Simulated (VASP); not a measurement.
Be2Co, 3 atoms in the cell. It takes space group P6mm (No. 183, hexagonal). Conventional cell: a = 2.729 Å, b = 2.729 Å, c = 4.207 Å, α = 90.00°, β = 90.00°, γ = 120.00°. Within 2.1 Å of Be (site symmetry 3m) lie 3 Be at 1.58 Å and 3 Co at 1.88 Å. Co (site symmetry 6mm) has 6 Be at 1.88 Å within 2.5 Å. The cell was generated, and may not be a known phase.

* Program: VASP 6.6.1
* Task: single point
* Functional: PBE
* Potentials or basis: VASP PAW PBE potentials, release 64 (Be, Co)
* Cutoff: 600 eV
* k mesh: 6 × 6 × 4
* Occupations: gaussian, width 0.1 eV
* Spin: collinear spin, ferromagnetic start
* Starting moments: [0.0, 0.0, 3.0] μB
* Dipole correction: no
* Further INCAR settings: ALGO = Normal; EDIFF = 1e-06; NBANDS = 18

Potentials or basis: VASP PAW PBE potentials, release 64 (Be, Co).

The run is started by

```bash
$ cat potpaw_PBE.64/Be/POTCAR potpaw_PBE.64/Co/POTCAR > POTCAR
$ mpirun -np 1 vasp_std > vasp.out
```

Hardware: 1 thread of Intel Xeon 8481C, on a shared host.

Question: How long does it take, and how much memory?

Answer: It took 26 s on 1 thread of Intel Xeon 8481C, on a shared host, peak memory 0.18 GiB. Counts: scf iterations 16, k points 21.
